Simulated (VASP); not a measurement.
Here is a VASP 6.6.1 calculation.

File INCAR:

```
SYSTEM = Co
PREC = Accurate ; ENCUT = 600
EDIFF = 1E-6 ; ISMEAR = -1
SIGMA = 0.05 ; LREAL = .False.
LASPH = .True. ; NELM = 200
ALGO = Normal ; ISIF = 2
LWAVE = .False. ; LCHARG = .True.
ISPIN = 2 ; MAGMOM = 1.721 1.771 1.771
LORBIT = 11 ; LMAXMIX = 4
GGA = RE ; LELF = .True.
LVHAR = .True. ; NBANDS = 24
GGA_COMPAT = .False.
```

KPOINTS

```
regular mesh
0
Gamma
  10 10 14
  0 0 0
```

POSCAR

```
Co
1.0
    3.8228958593      0.0000000000      0.0000000000
   -1.9114479297      3.3107249302      0.0000000000
    0.0000000000      0.0000000000      2.3518588819
Co
3
Direct
    1.0000000000      1.0000000000      0.0000000000
    0.3333333333      0.6666666667      0.5000000000
    0.6666666667      0.3333333333      0.5000000000
```

Potentials or basis: VASP PAW PBE potentials, release 64 (Co).

Run with:

```sh
$ cat potpaw_PBE.64/Co/POTCAR > POTCAR
$ mpirun -np 1 vasp_std > vasp.out
```

Q: Estimate the net moment.

A: 4.72 μB per cell.

Q: What does it give for the pressure?

A: 32.0 GPa.

Stress tensor (GPa, compression positive):
```
32.65  0.00  0.00
 0.00 32.65  0.00
 0.00  0.00 30.73
```

Caveat: the cell stands under pressure; the PAW data sets were made with another functional, which shifts forces and pressure a little.

Timing: the revPBE single point behind this (3 atoms in its input) took 2.8 min on one MPI rank of virtual AMD Turin. The host was shared with other jobs, which can slow a run.
